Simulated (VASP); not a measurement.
A run of VASP 6.6.1 is set up as follows.

File INCAR:

```
PREC = Accurate
ENCUT = 600
EDIFF = 1E-8
ISMEAR = 0
SIGMA = 0.01
LREAL = F
LASPH = T
NELM = 120
ALGO = Normal
ISIF = 2
LWAVE = F
LCHARG = F
GGA = PE
IBRION = 8
NSW = 1
LEPSILON = T
GGA_COMPAT = F
```

Contents of KPOINTS:

```
regular mesh
0
Gamma
  12 12 12
```

The input POSCAR:

```
C
1.0
    0.0000000000      1.7857368678      1.7857368678
    1.7857368678      0.0000000000      1.7857368678
    1.7857368678      1.7857368678      0.0000000000
C
2
Direct
    0.0000000000      0.0000000000      0.0000000000
    0.2500000000      0.2500000000      0.2500000000
```

Potentials or basis: VASP PAW PBE potentials, release 64 (C).

Command:

```console
$ cat potpaw_PBE.64/C/POTCAR > POTCAR
$ mpirun -np 1 vasp_std > vasp.out
```

(1) Estimate the electronic dielectric tensor (diagonal).

(2) Predict the Born charges (mean of the diagonal).

(3) What does it give for the highest phonon frequency at Γ?

## Answers

(1) 5.86.

(2) C +0.00 e.

(3) 1294 cm⁻¹.

The PBE phonon run behind this took 60 s of wall time on one MPI rank of Intel Xeon 8481C. The host was shared, so the time is rough.
